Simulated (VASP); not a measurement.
# NaCl (Fm-3m) in VASP: notebook

NaCl is run at these levels: LDA; tasks: relaxation of cell and atoms.

Program: VASP 6.6.1. These are calculated values, not measurements. Logs are shortened: lines on timing, memory, paths and dates and some standing lists are left out, and cuts for length are marked.

### Step 1. The cell of the first run

Symmetry: Fm-3m, No. 225, cubic system. The conventional cell has a = 5.462 Å, b = 5.462 Å, c = 5.462 Å, α = 90.00°, β = 90.00°, γ = 90.00°. Within 3.6 Å of Na (site symmetry m-3m) lie 6 Cl at 2.73 Å. Within 3.6 Å of Cl (site symmetry m-3m) lie 6 Na at 2.73 Å.

### Step 2. Relaxation of cell and atoms, LDA, target pressure 1e-06 GPa, at which the enthalpy is minimised

INCAR

```
ALGO = Normal
EDIFF = 1E-7
EDIFFG = -0.004
ENCUT = 500
GGA = CA
GGA_COMPAT = F
IBRION = 2
ISIF = 3
ISMEAR = 0
LASPH = T
LCHARG = F
LREAL = F
LWAVE = F
NELM = 120
NELMIN = 4
NSW = 70
PREC = Accurate
PSTRESS = 9.999999999999999e-06
SIGMA = 0.02
```

KPOINTS

```
k-points
0
Gamma
  12 12 12
```

POSCAR

```
NaCl
1.0
    0.0000000000      2.7311225819      2.7311225819
    2.7311225819      0.0000000000      2.7311225819
    2.7311225819      2.7311225819      0.0000000000
Na Cl
1 1
Direct
    0.0000000000      0.0000000000      0.0000000000
    0.5000000000      0.5000000000      0.5000000000
```

Potentials or basis: VASP PAW LDA potentials, release 64 (Na_pv, Cl).

Launch:

```sh
> cat potpaw_LDA.64/Na_pv/POTCAR potpaw_LDA.64/Cl/POTCAR > POTCAR
> mpirun -np 1 vasp_std > vasp.out
```

OUTCAR:

```text
EDIFF = 1E-7
   EDIFFG = -0.004
   ENCUT = 500
   GGA = CA
   IBRION = 2
   ISIF = 3
   ISMEAR = 0
   LASPH = T
   LREAL = F
   NELM = 120
   NELMIN = 4
   NSW = 70
   PREC = Accurate
   PSTRESS = 9.999999999999999e-06

 ion  position               nearest neighbor table
   1  0.000  0.000  0.000-
   2  0.500  0.500  0.500-

  LATTYP: Found a face centered cubic cell.
 ALAT       =     5.4622451638

  Lattice vectors:

 A1 = (   0.0000000000,   2.7311225819,   2.7311225819)
 A2 = (   2.7311225819,   0.0000000000,   2.7311225819)
 A3 = (   2.7311225819,   2.7311225819,   0.0000000000)

Analysis of symmetry for initial positions (statically):
=====================================================================
 Subroutine PRICEL returns:
 Original cell was already a primitive cell.

 Routine SETGRP: Setting up the symmetry group for a
 face centered cubic supercell.

 Subroutine GETGRP returns: Found 48 space group operations
 (whereof 48 operations were pure point group operations)
 out of a pool of 48 trial point group operations.

The static configuration has the point symmetry O_h .

Analysis of symmetry for dynamics (positions and initial velocities):
=====================================================================
 Subroutine PRICEL returns:
 Original cell was already a primitive cell.

 Routine SETGRP: Setting up the symmetry group for a
 face centered cubic supercell.

 Subroutine GETGRP returns: Found 48 space group operations
 (whereof 48 operations were pure point group operations)
 out of a pool of 48 trial point group operations.

The dynamic configuration has the point symmetry O_h .

 Subroutine INISYM returns: Found 48 space group operations
 (whereof 48 operations are pure point group operations),
 and found     1 'primitive' translations

----------------------------------------------------------------------------------------

                                     Primitive cell

  volume of cell :      40.7431

  direct lattice vectors                    reciprocal lattice vectors
     0.000000000  2.731122582  2.731122582    -0.183074902  0.183074902  0.183074902
     2.731122582  0.000000000  2.731122582     0.183074902 -0.183074902  0.183074902
     2.731122582  2.731122582  0.000000000     0.183074902  0.183074902 -0.183074902

[... 90 lines left out ...]
   ISYM   =      2    0-nonsym 1-usesym 2-fastsym
   POTIM  = 0.5000    time-step for ionic-motion
   TEBEG  =    0.0;   TEEND  =   0.0 temperature during run
   PSTRESS=    0.0 pullay stress
   NELECT =      14.0000    total number of electrons
   NUPDOWN=      -1.0000    fix difference up-down
   EMIN   =  10.00;   EMAX   =-10.00  energy-range for DOS
   EFERMI =   0.00;   METHOD = LEGACY
   ISMEAR =     0;   SIGMA  =   0.02  broadening in eV -4-tet -1-fermi 0-gaus
   EFERMI_NEDOS =   21; number of points for ismear=-14 and -15
   IALGO  =     38    algorithm
   IMIX   =      4    mixing-type and parameters
     AMIX     =   0.40;   BMIX     =  1.00
     AMIX_MAG =   1.60;   BMIX_MAG =  1.00
  volume/ion in A,a.u.               =      20.37       137.47
  Fermi-wavevector in a.u.,A,eV,Ry     =   1.146656  2.166865 17.889198  1.314819
  Thomas-Fermi vector in A             =   2.283339
   LORBIT       =      0    0 simple, 1 ext, 2 COOP (PROOUT), +10 PAW based schemes
   GGA     = CA    functional components
   LHFCALC =     F    Hartree Fock is set to
   AEXX    =    0.0000 exact exchange contribution
   IVDW    =     0    specifies the selected vdW correction
   LEPSILON=     F    determine dielectric tensor
   LRPA    =     F    only Hartree local field effects (RPA)
 conjugate gradient relaxation of ions
 non-spin polarized calculation
 Gauss-broadening in eV      SIGMA  =   0.02
  energy-cutoff  :      500.00
  volume of cell :       40.74
 maximum number of plane-waves:      1056
   NGX = 15   NGY = 15   NGZ = 15

 number of electron      14.0000004 magnetization

 Free energy of the ion-electron system (eV)
  ---------------------------------------------------
  ext. energy  EPLUGINS =         0.00000000
  ---------------------------------------------------
  free energy    TOTEN  =        -7.38901289 eV

  energy without entropy =       -7.38901289  energy(sigma->0) =       -7.38901289

 E-fermi :  -0.1782     XC(G=0):  -9.1430

 val. band max:       -0.3499633754   @ k =   0.0000   0.0000   0.0000
 cond. band min:       4.7357928125   @ k =   0.0000   0.0000   0.0000
 fundamental gap:      5.0857561879
 Fermi energy:        -0.1781714292

 k-point     1 :       0.0000    0.0000    0.0000
  band No.  band energies     occupation
      1     -20.9760      2.00000
      2     -20.9760      2.00000
      3     -20.9760      2.00000
      4     -13.1771      2.00000
      5      -0.3500      2.00000
      6      -0.3500      2.00000
      7      -0.3500      2.00000
      8       4.7358      0.00000
      9      10.5803      0.00000
     10      10.5803      0.00000
     11      10.5803      0.00000
[... 309 lines left out ...]
 k-point    24 :      -0.4167    0.1667    0.0000
  band No.  band energies     occupation
      1     -21.0184      2.00000
      2     -20.9862      2.00000
      3     -20.9807      2.00000
      4     -12.6818      2.00000
      5      -2.4773      2.00000
      6      -1.1241      2.00000
      7      -0.7564      2.00000
      8       7.4509      0.00000
      9       9.6272      0.00000
     10      10.2601      0.00000
     11      11.1025      0.00000

 [... further k-points ...]

------------------------ aborting loop because EDIFF is reached ----------------------------------------

  FORCE on cell =-STRESS in cart. coord.  units (eV):
  Direction    XX          YY          ZZ          XY          YZ          ZX
  --------------------------------------------------------------------------------------
  -------------------------------------------------------------------------------------
  Total        0.0008996      0.0008996      0.0008996      0.0000000      0.0000000      0.0000000
  in kB        0.0353752      0.0353752      0.0353752      0.0000000      0.0000000      0.0000000
  external PRESSURE =       0.0353652 kB  Pullay stress =       0.0000100 kB

 VOLUME and BASIS-vectors are now :
 -----------------------------------------------------------------------------
  energy-cutoff  :      500.00
  volume of cell :       40.74
      direct lattice vectors                 reciprocal lattice vectors
     0.000000000  2.731122582  2.731122582    -0.183074902  0.183074902  0.183074902
     2.731122582  0.000000000  2.731122582     0.183074902 -0.183074902  0.183074902
     2.731122582  2.731122582  0.000000000     0.183074902  0.183074902 -0.183074902

 POSITION                                       TOTAL-FORCE (eV/Angst)
 -----------------------------------------------------------------------------------
      0.00000      0.00000      0.00000         0.000000      0.000000      0.000000
      2.73112      2.73112      2.73112         0.000000     -0.000000     -0.000000
 -----------------------------------------------------------------------------------
    total drift:                                0.000000      0.000000      0.000000

  FREE ENERGIE OF THE ION-ELECTRON SYSTEM (eV)
  ---------------------------------------------------
  free  energy   TOTEN  =        -7.3890128857 eV

  energy  without entropy=       -7.3890128857  energy(sigma->0) =       -7.38901289

  enthalpy is  TOTEN    =        -7.3890126314 eV   P V=        0.0000002543

 reached required accuracy - stopping structural energy minimisation
```

CONTCAR:

```text
NaCl
   1.00000000000000
     0.0000000000000000    2.7311225818999998    2.7311225818999998
     2.7311225818999998    0.0000000000000000    2.7311225818999998
     2.7311225818999998    2.7311225818999998    0.0000000000000000
  Na              Cl
     1     1
Direct
     0.0000000000000000    0.0000000000000000    0.0000000000000000
     0.5000000000000000    0.5000000000000000    0.5000000000000000

  0.00000000E+00  0.00000000E+00  0.00000000E+00
  0.00000000E+00  0.00000000E+00  0.00000000E+00
```

Run time: 12 s. Hardware: 1 thread of Intel Xeon (Emerald Rapids), shared host; peak memory 0.15 GiB.

Results:

| Quantity | Value |
| --- | --- |
| Free energy | -7.3890 eV |
| Pressure after relaxing | 0.0 GPa |
| Band gap on the k mesh | 5.09 eV |

Final structure:
```cif
data_structure
_symmetry_space_group_name_H-M 'P 1'
_symmetry_Int_Tables_number 1
_cell_length_a 3.8624
_cell_length_b 3.8624
_cell_length_c 3.8624
_cell_angle_alpha 60.000
_cell_angle_beta 60.000
_cell_angle_gamma 60.000
_cell_volume 40.74
loop_
_atom_site_label
_atom_site_type_symbol
_atom_site_fract_x
_atom_site_fract_y
_atom_site_fract_z
_atom_site_occupancy
Na1 Na 0.00000 0.00000 0.00000 1
Cl1 Cl 0.50000 0.50000 0.50000 1
```

Levels at points of the mesh, in eV from the valence-band top:
```tsv
k point	band 4	band 5	band 6	band 7	band 8	band 9	band 10	band 11
(0.00, 0.00, 0.00)	-12.83	0.00	0.00	0.00	5.09	10.93	10.93	10.93
(0.50, 0.00, 0.00)	-12.35	-2.34	-0.34	-0.34	7.06	10.90	10.90	11.06
(0.50, 0.50, 0.00)	-12.30	-2.01	-0.72	-0.72	7.44	7.63	11.63	15.20
```

Caveat: the relaxation stopped at its first step, so nothing moved; the cell is relaxed towards a set pressure, so the run minimises the enthalpy, not the energy. A k mesh can miss the band edges.

### Step 3. Relaxation of cell and atoms, LDA, target pressure 1e-06 GPa, at which the enthalpy is minimised

This run uses another cell than the first one, of 17.45 Å³/atom.

INCAR

```
PREC     = Accurate       # precision mode
ENCUT    = 500            # plane-wave cutoff, eV
EDIFF    = 1E-7           # SCF threshold, eV
ISMEAR   = 0              # smearing method
SIGMA    = 0.02           # smearing width, eV
LREAL    = False          # projectors in reciprocal space
LASPH    = True           # aspherical terms in the spheres
NELM     = 120            # most SCF steps
ALGO     = Normal         # electronic algorithm
ISIF     = 3              # what is computed and relaxed
LWAVE    = False          # write WAVECAR
LCHARG   = False          # write CHGCAR
IBRION   = 2              # ionic algorithm
NSW      = 70             # ionic steps
EDIFFG   = -0.004         # ionic threshold
PSTRESS  = 9.999999999999999e-06
GGA_COMPAT= False        
NELMIN   = 4
```

KPOINTS

```
regular mesh
0
Gamma
  12 12 12
```

POSCAR

```
NaCl
1.0
    0.0000000000      2.5938276356      2.5938276356
    2.5938276356      0.0000000000      2.5938276356
    2.5938276356      2.5938276356      0.0000000000
Na Cl
1 1
Direct
    0.0000000000      0.0000000000      0.0000000000
    0.5000000000      0.5000000000      0.5000000000
```

Potentials or basis: VASP PAW LDA potentials, release 64 (Na_pv, Cl).

Launch:

```sh
> cat potpaw_LDA.64/Na_pv/POTCAR potpaw_LDA.64/Cl/POTCAR > POTCAR
> mpirun -np 1 vasp_std > vasp.out
```

It took 62 s on 1 thread of Intel Xeon 8481C, shared host; peak memory 0.15 GiB.

It converged, with:

```
Free energy                                                : -7.3840 eV
Relaxed volume                                             : 20.32 Å³/atom
Relaxed cell                                               : a = 3.859 Å, b = 3.859 Å, c = 3.859 Å, α = 60.00°, β = 60.00°, γ = 60.00°
Space group after relaxing (to 0.1 Å)                      : Fm-3m (No. 225)
Energy change on relaxing (the run minimises the enthalpy) : -56.1 meV/atom
Ionic steps                                                : 4
Pressure after relaxing                                    : 0.0 GPa
Band gap on the k mesh                                     : 5.10 eV
```

Step by step:
```
step  energy change (eV)  largest force (eV/Å)  pressure (GPa)  volume (Å³)
   1              0.0000                0.0000            7.25        34.90
   2             -0.1052                0.0000            1.44        39.05
   3             -0.1120                0.0000           -0.20        40.87
   4             -0.1122                0.0000            0.00        40.64
```

Final structure:
```
Na Cl
1.0
     0.00000    2.72880    2.72880
     2.72880    0.00000    2.72880
     2.72880    2.72880    0.00000
Na Cl
1 1
Direct
  0.00000 0.00000 0.00000
  0.50000 0.50000 0.50000
```

Levels at points of the mesh, in eV from the valence-band top:
```tsv
k point	band 3	band 4	band 5	band 6	band 7	band 8	band 9	band 10	band 11
(0.00, 0.00, 0.00)	-20.62	-12.83	0.00	0.00	0.00	5.10	10.93	10.93	10.93
(0.50, 0.00, 0.00)	-20.63	-12.36	-2.35	-0.34	-0.34	7.06	10.91	10.91	11.08
(0.50, 0.50, 0.00)	-20.64	-12.31	-2.02	-0.73	-0.73	7.45	7.63	11.65	15.22
```

Caveat: the cell is relaxed towards a set pressure, so the run minimises the enthalpy, not the energy; the volume moved by over 15 % at a fixed basis, so the end points are rough.

### Step 4. Relaxation of cell and atoms, LDA, target pressure 7.2 GPa, at which the enthalpy is minimised

This run uses another cell than the first one, of 15.33 Å³/atom.

INCAR

```
SYSTEM = NaCl
ALGO = Normal
EDIFF = 1E-7
EDIFFG = -0.004
ENCUT = 500
GGA = CA
GGA_COMPAT = .False.
IBRION = 2
ISIF = 3
ISMEAR = 0
LASPH = .True.
LCHARG = .False.
LREAL = .False.
LWAVE = .False.
NELM = 120
NELMIN = 4
NSW = 70
PREC = Accurate
PSTRESS = 72.0
SIGMA = 0.02
```

KPOINTS

```
k-points
0
Gamma
  12 12 12
  0 0 0
```

POSCAR

```
NaCl
1.0
    0.0000000000      2.4841686400      2.4841686400
    2.4841686400      0.0000000000      2.4841686400
    2.4841686400      2.4841686400      0.0000000000
Na Cl
1 1
Direct
    0.0000000000      0.0000000000      0.0000000000
    0.5000000000      0.5000000000      0.5000000000
```

Potentials or basis: VASP PAW LDA potentials, release 64 (Na_pv, Cl).

Launch:

```sh
> cat potpaw_LDA.64/Na_pv/POTCAR potpaw_LDA.64/Cl/POTCAR > POTCAR
> mpirun -np 1 vasp_std > vasp.out
```

OUTCAR:

```text
SYSTEM = NaCl
   EDIFF = 1E-7
   EDIFFG = -0.004
   ENCUT = 500
   GGA = CA
   IBRION = 2
   ISIF = 3
   ISMEAR = 0
   LASPH = .True.
   LREAL = .False.
   NELM = 120
   NELMIN = 4
   NSW = 70
   PREC = Accurate
   PSTRESS = 72.0

 ion  position               nearest neighbor table
   1  0.000  0.000  0.000-   2 2.48   2 2.48   2 2.48   2 2.48   2 2.48   2 2.48
   2  0.500  0.500  0.500-   1 2.48   1 2.48   1 2.48   1 2.48   1 2.48   1 2.48

  LATTYP: Found a face centered cubic cell.
 ALAT       =     4.9683372800

  Lattice vectors:

 A1 = (   0.0000000000,   2.4841686400,   2.4841686400)
 A2 = (   2.4841686400,   0.0000000000,   2.4841686400)
 A3 = (   2.4841686400,   2.4841686400,   0.0000000000)

Analysis of symmetry for initial positions (statically):
=====================================================================
 Subroutine PRICEL returns:
 Original cell was already a primitive cell.

 Routine SETGRP: Setting up the symmetry group for a
 face centered cubic supercell.

 Subroutine GETGRP returns: Found 48 space group operations
 (whereof 48 operations were pure point group operations)
 out of a pool of 48 trial point group operations.

The static configuration has the point symmetry O_h .

Analysis of symmetry for dynamics (positions and initial velocities):
=====================================================================
[... 149 lines left out ...]

--------------------------------------- Ionic step        1  -------------------------------------------

 number of electron      14.0000006 magnetization

 Free energy of the ion-electron system (eV)
  ---------------------------------------------------
  ext. energy  EPLUGINS =         0.00000000
  ---------------------------------------------------
  free energy    TOTEN  =        -6.94860481 eV

  energy without entropy =       -6.94860481  energy(sigma->0) =       -6.94860481

 E-fermi :   2.0635     XC(G=0): -10.4730

 val. band max:        1.9666531992   @ k =   0.0000   0.0000   0.0000
 cond. band min:       8.6035802779   @ k =   0.0000   0.0000   0.0000
 fundamental gap:      6.6369270788
 Fermi energy:         2.0634944304

 k-point     1 :       0.0000    0.0000    0.0000
  band No.  band energies     occupation
      1     -18.5066      2.00000
      2     -18.5066      2.00000
      3     -18.5066      2.00000
      4     -11.8944      2.00000
      5       1.9667      2.00000
      6       1.9667      2.00000
      7       1.9667      2.00000
      8       8.6036      0.00000
      9      12.9229      0.00000
     10      12.9229      0.00000
     11      12.9229      0.00000
[... 397 lines left out ...]
--------------------------------------- Ionic step        3  -------------------------------------------

 number of electron      14.0000006 magnetization

 Free energy of the ion-electron system (eV)
  ---------------------------------------------------
  ext. energy  EPLUGINS =         0.00000000
  ---------------------------------------------------
  free energy    TOTEN  =        -7.26541503 eV

  energy without entropy =       -7.26541503  energy(sigma->0) =       -7.26541503

 E-fermi :   0.9646     XC(G=0):  -9.8591

 val. band max:        0.8155071604   @ k =   0.0000   0.0000   0.0000
 cond. band min:       6.6697981493   @ k =   0.0000   0.0000   0.0000
 fundamental gap:      5.8542909889
 Fermi energy:         0.9646252595

 k-point     1 :       0.0000    0.0000    0.0000
  band No.  band energies     occupation
      1     -19.6670      2.00000
      2     -19.6670      2.00000
      3     -19.6670      2.00000
      4     -12.5156      2.00000
      5       0.8155      2.00000
      6       0.8155      2.00000
      7       0.8155      2.00000
      8       6.6698      0.00000
      9      11.8059      0.00000
     10      11.8059      0.00000
     11      11.8059      0.00000
[... 355 lines left out ...]
  energy  without entropy=       -7.2654150320  energy(sigma->0) =       -7.26541503

  enthalpy is  TOTEN    =        -5.6993797836 eV   P V=        1.5660352484

 reached required accuracy - stopping structural energy minimisation
```

Run time: 39 s. Hardware: 1 thread of Intel Xeon (Emerald Rapids), shared host; peak memory 0.15 GiB.

Results:

```yaml
Free_energy: -7.2654 eV
Relaxed_volume: 17.42 Å³/atom
Relaxed_cell: a = 3.666 Å, b = 3.666 Å, c = 3.666 Å, α = 60.00°, β = 60.00°, γ = 60.00°
Space_group_after_relaxing_to_0.1_Å: Fm-3m (No. 225)
Energy_change_on_relaxing_the_run_minimises_the_enthalpy: -158.4 meV/atom
Ionic_steps: 3
Pressure_after_relaxing: 7.2 GPa
Band_gap_on_the_k_mesh: 5.85 eV
```

The path:
```tsv
step	energy change (eV)	largest force (eV/Å)	pressure (GPa)	volume (Å³)
1	0.0000	0.0000	18.11	30.66
2	-0.3451	0.0000	6.02	35.53
3	-0.3168	0.0000	7.23	34.85
```

Final structure:
```
Na Cl
1.0
     0.00000    2.59249    2.59249
     2.59249    0.00000    2.59249
     2.59249    2.59249    0.00000
Na Cl
1 1
Cartesian
  0.0000 0.0000 0.0000
  2.5925 2.5925 2.5925
```

Caveat: the cell is relaxed towards a set pressure, so the run minimises the enthalpy, not the energy. A k mesh can miss the band edges.

### Step 5. Summary

| cell | gap on the mesh (eV) | pressure (GPa) |
| --- | --- | --- |
| relaxed to 1e-06 GPa from a = 3.862 Å, angles 60.0°, 2 atoms | 5.09 | 0.0 |
| relaxed to 1e-06 GPa from a = 3.668 Å, angles 60.0°, 2 atoms | 5.10 | 0.0 |
| relaxed to 7.2 GPa from a = 3.513 Å, angles 60.0°, 2 atoms | 5.85 | 7.2 |

Alike in all rows: task relaxation of cell and atoms; level LDA; potentials or basis VASP PAW LDA potentials, release 64 (Na_pv, Cl); no spin polarisation; k mesh 12 × 12 × 12; cutoff (eV) 500; smearing gaussian 0.02 eV.

Caveats: the cell is relaxed towards a set pressure, so the run minimises the enthalpy, not the energy; the relaxation stopped at its first step, so nothing moved (at least some runs); the volume moved by over 15 % at a fixed basis, so the end points are rough (at least some runs).

Total energies depend on the potentials used, so only differences within one code and one set of settings carry meaning.
